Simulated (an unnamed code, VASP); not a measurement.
One calculation of ZrSn2S3, two programs

```
Zr Sn S
1.0
    -2.87526    2.87526    4.70019
     2.87526   -2.87526    4.70019
     2.87526    2.87526   -4.70019
Zr Sn S
1 2 3
Cartesian
  0.0000 0.0000 4.7002
  0.0000 2.8753 2.3501
  2.8753 0.0000 2.3501
  0.0000 0.0000 2.2664
  0.0000 0.0000 7.1340
  0.0000 0.0000 0.0000
```

Alike in both runs: task single point; functional PBE; k mesh 4 × 4 × 4; occupations gaussian, width 0.1 eV; collinear spin.

|  | VASP | unnamed code |
| --- | --- | --- |
| version | VASP 6.6.1 | unnamed code |
| potentials or method | VASP PAW PBE potentials, release 64 (Zr_sv, Sn_d, S) | scalar-relativistic, plane waves, PAW |
| plane-wave cutoff (eV) | 520 | 420 |
| valence electrons in the cell | 58 | 58 |

The unnamed code gave:

```
gap on the k mesh at the Fermi level (eV) : none
pressure (GPa)                            : 0.0
rms of the force components (eV/Å)        : 0.008
net moment per atom (μB)                  : 0.00
```

Q: What did VASP give for the same quantities?

A: gap on the k mesh at the Fermi level (eV): none; pressure (GPa): 0.0; rms of the force components (eV/Å): 0.000; net moment per atom (μB): 0.00.

Atom by atom the forces differ by 0.008 eV/Å (rms over components). A gap of «none» marks a metal or a gap that the smearing closes. The unnamed code's warnings: seeded moment not kept.

The k mesh is coarse, so the values compare programs but aren't converged.

How long it took:

- unnamed code: 13 s of wall time on 1 thread of an Intel Xeon Platinum 8375C (Ice Lake), started by `dft run input.yaml --threads 1 --pin off --max-ram 2560MiB --backend cpu --events-out ev --progress --plain --runs-dir out`.

Each time is that of a single run on a shared host, so it is rough. A run may also have computed things that aren't shown. The unnamed code was a development build. These times show the scale of the cost.
